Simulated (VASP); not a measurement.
The system is Ca3HfI.

```
Ca Hf I
1.0
     4.92939    0.00000    0.00000
     0.00000    4.92939    0.00000
     0.00000    0.00000    4.92939
Ca Hf I
3 1 1
Direct
  0.00000 0.50000 0.50000
  0.50000 0.50000 0.00000
  0.50000 0.00000 0.50000
  0.00000 0.00000 0.00000
  0.50000 0.50000 0.50000
```

The cell was generated, and may not be a known phase.

| Item | Value |
| --- | --- |
| Program | VASP 6.6.1 |
| Task | relaxation of cell and atoms |
| Functional | PBE |
| Potentials or basis | VASP PAW PBE potentials, release 64 (Ca_sv, Hf_pv, I) |
| Cutoff | 500 eV |
| k mesh | 4 × 4 × 4 |
| Occupations | gaussian, width 0.1 eV |
| Spin | no spin polarisation |

At the start: pressure 35.3 GPa; volume 23.96 Å³/atom.

Problem. How do energy, volume and symmetry change on relaxing?

Solution. Over 4 steps the energy falls by 1098.1 meV/atom and the volume is 39.13 Å³/atom (+63.3 %); space group Pm-3m (No. 221, to 0.1 Å) before and after.

Step by step:
```csv
step,energy change (eV),largest force (eV/Å),pressure (GPa),volume (Å³)
1,0.0000,0.0000,35.27,119.78
2,-4.9746,0.0000,-3.29,236.42
3,-5.4858,0.0000,0.49,191.11
4,-5.4903,0.0000,-0.15,195.64
```

Final structure:
```
Ca Hf I
1.0
     5.80520    0.00000    0.00000
     0.00000    5.80520    0.00000
     0.00000    0.00000    5.80520
Ca Hf I
3 1 1
Direct
  0.00000 0.50000 0.50000
  0.50000 0.50000 0.00000
  0.50000 0.00000 0.50000
  0.00000 0.00000 0.00000
  0.50000 0.50000 0.50000
```

Caveat: the volume moved by over 15 % at a fixed basis, so the end points are rough.

The PBE cell relaxation behind this (5 atoms in its input) took 4 min of wall time on one MPI rank of Intel Xeon 8481C. Command: `mpirun -np 1 vasp_std > vasp.out`. The host was shared with other jobs, which can slow a run.
